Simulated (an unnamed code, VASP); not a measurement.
# One calculation of SnO2, two programs

The input POSCAR:

```
SnO2
1.0
    4.7602164773      0.0000000000      0.0000000000
    0.0000000000      4.7602164773      0.0000000000
    0.0000000000      0.0000000000      3.2005650988
Sn O
2 4
Direct
    0.0000000000      0.0000000000     -0.0078111206
    0.5000000000      0.5000000000      0.5000000000
    0.3058934984      0.3058934984      0.0000000000
    0.1941065016      0.8058934984      0.5000000000
    0.6941065016      0.6941065016      0.0000000000
    0.8058934984      0.1941065016      0.5000000000
```

The input INCAR.step1:

```
PREC     = Accurate       # precision mode
ENCUT    = 520            # plane-wave cutoff, eV
ISMEAR   = 0              # smearing method
SIGMA    = 0.05           # smearing width, eV
LREAL    = False          # projectors in reciprocal space
LASPH    = True           # aspherical terms in the spheres
NELM     = 60             # most SCF steps
NBANDS   = 35             # bands
GGA      = PE             # functional
ALGO     = Normal         # electronic algorithm
EDIFF    = 1E-4           # SCF threshold, eV
LWAVE    = True           # write WAVECAR
LCHARG   = False          # write CHGCAR
```

File INCAR.step2:

```
PREC     = Accurate       # precision mode
ENCUT    = 520            # plane-wave cutoff, eV
EDIFF    = 1E-6           # SCF threshold, eV
ISMEAR   = 0              # smearing method
SIGMA    = 0.05           # smearing width, eV
LREAL    = False          # projectors in reciprocal space
LASPH    = True           # aspherical terms in the spheres
NELM     = 60             # most SCF steps
ALGO     = Normal         # electronic algorithm
ISIF     = 2              # what is computed and relaxed
LWAVE    = False          # write WAVECAR
LCHARG   = False          # write CHGCAR
METAGGA  = R2SCAN         # meta-GGA
LMIXTAU  = True         
NBANDS   = 35             # bands
ISTART   = 1
```

Contents of KPOINTS:

```
Automatic mesh
0
Gamma
  6 6 8
```

Input for the unnamed code:

```yaml
crystal:
  lattice:
    - [4.7602164794, 0.0, 0.0]
    - [0.0, 4.7602164794, 0.0]
    - [0.0, 0.0, 3.2005650981]
  atoms:
    - { symbol: Sn, position: [0.0, 0.0, -0.0078111206] }
    - { symbol: Sn, position: [0.5, 0.5, 0.5] }
    - { symbol: O, position: [0.3058934983, 0.3058934983, 0.0] }
    - { symbol: O, position: [0.1941065017, 0.8058934983, 0.5] }
    - { symbol: O, position: [0.6941065017, 0.6941065017, 0.0] }
    - { symbol: O, position: [0.8058934983, 0.1941065017, 0.5] }
basis:
  ecutwfc: 500
kpoints:
  mp_grid: { grid: [6, 6, 8] }
hamiltonian:
  xc: r2scan
scf:
  occupations: { method: gaussian, width: 0.05 }
output:
  forces: true
  stress: true
  eigenvalues: true
```

Alike in both runs: task single point; functional r2SCAN; k mesh 6 × 6 × 8; occupations gaussian, width 0.05 eV; no spin polarisation.

|  | VASP | unnamed code |
| --- | --- | --- |
| version | VASP 6.6.1 | unnamed code |
| potentials or method | VASP PAW PBE potentials, release 64 (Sn_d, O) | scalar-relativistic, plane waves, PAW |
| plane-wave cutoff (eV) | 520 | 500 |
| valence electrons in the cell | 52 | 52 |

|  | VASP | unnamed code | unnamed code less VASP |
| --- | --- | --- | --- |
| gap on the k mesh at the Fermi level (eV) | 1.79 | 1.77 | -0.026 |
| least direct gap on the mesh (eV) | 1.79 | 1.77 | -0.026 |
| pressure (GPa) | 1.1 | 0.0 | -1.10 |
| traceless stress, the component that is largest in VASP (GPa) | 0.38 | 0.04 | -0.344 |
| rms of the force components (eV/Å) | 0.148 | 0.141 | -0.0076 |

VASP's potentials were made for PBE, not for r2SCAN. Atom by atom the forces differ by 0.015 eV/Å (rms over components).

Time and hardware:

- unnamed code: 34 s of wall time on 1 thread of an Arm Neoverse V1, started by `dft run input.yaml --threads 1 --pin off --max-ram 2560MiB --backend cpu --events-out ev --progress --plain --runs-dir out`.

Each run was timed once on a shared host, so it is rough. A run may also have computed things that aren't shown. The unnamed code was a development build.
